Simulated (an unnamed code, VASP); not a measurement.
**KGeO in VASP and in the unnamed code**

```
K Ge O
1.0
     3.90589    0.00000    0.00000
    -1.95295    3.38260    0.00000
     0.00000    0.00000    7.21533
K Ge O
1 1 1
Cartesian
  0.0000 0.0000 1.6943
  0.0000 0.0000 4.8823
  0.0000 0.0000 6.5732
```

Alike in both runs: functional PBE; k mesh 12 × 12 × 8; occupations gaussian, width 0.1 eV; no spin polarisation.

The unnamed code relaxed the structure, and its values are those at the end. VASP's run is a single point on that final structure, the one shown.

```csv
,VASP,unnamed code
version,VASP 6.6.1,unnamed code
potentials or method,"VASP PAW PBE potentials, release 64 (K_sv, Ge_d, O_h)","scalar-relativistic, plane waves, PAW"
plane-wave cutoff (eV),1340,420
valence electrons in the cell,29,29
```

```csv
,VASP,unnamed code,unnamed code less VASP
gap on the k mesh at the Fermi level (eV),none,none,-
pressure (GPa),-0.1,0.0,+0.10
rms of the force components (eV/Å),0.068,0.002,-0.0653
```

A gap of «none» marks a metal or a gap that the smearing closes.

Run times:

|  | VASP | unnamed code |
| --- | --- | --- |
| wall time | not given | 104 s |
| run on | 1 core | 1 thread |
| processor | Intel Xeon Platinum 8488C (Sapphire Rapids) | AMD EPYC 7R43 (Zen 3) |
| launch command | `mpirun -np 1 vasp_std > vasp.out` | `dft run input.yaml --threads 1 --pin off --max-ram 2048MiB --backend cpu --events-out ev --progress --plain --runs-dir out` |

Each time is that of a single run on a shared host, so it is rough. The unnamed code's time covers its whole relaxation, of 3 steps. The unnamed code was a development build.
